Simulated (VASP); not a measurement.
# Rb: relaxation of cell and atoms with PBEsol

Rb:

```
CELL_PARAMETERS angstrom
0.00000 3.53234 3.53234
3.53234 0.00000 3.53234
3.53234 3.53234 0.00000
ATOMIC_POSITIONS crystal
Rb 0.00000 0.00000 0.00000
```

This isn't the form of Rb at room conditions, which is bcc.

- Program: VASP 6.6.1
- Task: relaxation of cell and atoms
- Functional: PBEsol
- Potentials or basis: VASP PAW PBE potentials, release 64 (Rb_sv)
- Cutoff: 500 eV
- k mesh: 10 × 10 × 10
- Occupations: fermi-dirac, width 0.1 eV
- Spin: no spin polarisation
- Target pressure: -0.043 GPa
- Dipole correction: no
- Further INCAR settings: ALGO = Normal; EDIFF = 1e-07; IBRION = 2; EDIFFG = -0.005; NSW = 60; ISIF = 3

The pressure after relaxing is 0.0 GPa. The band gap on the k mesh is zero (an odd number of electrons rules out a gap without spin polarisation).

Final structure:
```cif
data_structure
_symmetry_space_group_name_H-M 'P 1'
_symmetry_Int_Tables_number 1
_cell_length_a 4.9955
_cell_length_b 4.9955
_cell_length_c 4.9955
_cell_angle_alpha 60.000
_cell_angle_beta 60.000
_cell_angle_gamma 60.000
_cell_volume 88.15
loop_
_atom_site_label
_atom_site_type_symbol
_atom_site_fract_x
_atom_site_fract_y
_atom_site_fract_z
_atom_site_occupancy
Rb1 Rb 0.00000 0.00000 0.00000 1
```

Levels at points of the mesh, in eV from the Fermi level:
| k point | band 2 | band 3 | band 4 | band 5 | band 6 | band 7 | band 8 |
| --- | --- | --- | --- | --- | --- | --- | --- |
| (0.00, 0.00, 0.00) | -12.86 | -12.86 | -12.86 | -2.00 | 3.64 | 3.64 | 3.64 |
| (0.50, 0.00, 0.00) | -12.97 | -12.88 | -12.88 | 0.14 | 0.69 | 3.43 | 3.43 |
| (0.50, 0.50, 0.00) | -12.96 | -12.90 | -12.90 | 0.63 | 1.46 | 1.83 | 4.60 |

It took 17 s on 1 thread of Intel(R) Xeon(R) Processor (Emerald Rapids), with other jobs on the host, peak memory 0.21 GiB.

Caveat: the cell is relaxed towards a set pressure, so the run minimises the enthalpy, not the energy; the PAW data sets were made with another functional, which shifts forces and pressure a little.
